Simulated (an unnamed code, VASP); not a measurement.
**Two plane-wave programs on Mg2MoH**

```
Mg H Mo
1.0
     3.74381    0.00000    0.00000
    -1.87190    3.24223    0.00000
     0.00000    0.00000    6.00517
Mg H Mo
2 1 1
Direct
  0.33333 0.66667 0.84643
  0.66667 0.33333 0.15357
  0.00000 0.00000 0.00000
  0.00000 0.00000 0.50000
```

Alike in both runs: task relaxation of cell and atoms; functional PBE; k mesh 6 × 6 × 4; occupations gaussian, width 0.1 eV; no spin polarisation.

|  | VASP | unnamed code |
| --- | --- | --- |
| version | VASP 6.6.1 | unnamed code |
| potentials or method | VASP PAW PBE potentials, release 64 (Mg, H, Mo_sv), cutoff 600 eV | scalar-relativistic, plane waves, PAW |
| valence electrons in the cell | 19 | 35 |

|  | VASP | unnamed code | unnamed code less VASP |
| --- | --- | --- | --- |
| gap on the k mesh at the Fermi level, each at its own relaxed structure (eV) | none | none | - |
| relaxed volume (Å³/atom) | 14.45 | 14.42 | -0.029 |
| relaxed length of the cell vector where the two differ most in proportion (Å) | 2.979 | 2.976 | -0.0022 |

A gap of «none» marks a metal or a gap that the smearing closes. VASP's potentials hold 19 valence electrons a cell and the unnamed code's 35, so a difference there can come from the potentials and not from the codes.

Noted on VASP's run: the volume moved by over 15 %.

Time and hardware:

- unnamed code: 53 s of wall time on 1 thread of an Arm Neoverse N1, started by `dft run input.yaml --threads 1 --pin off --max-ram 2560MiB --backend cpu --events-out ev --progress --plain --runs-dir out`.

Each run was timed once on a host shared with other jobs, which can slow it. The unnamed code's time covers its whole relaxation, of 12 steps. The unnamed code was a development build.
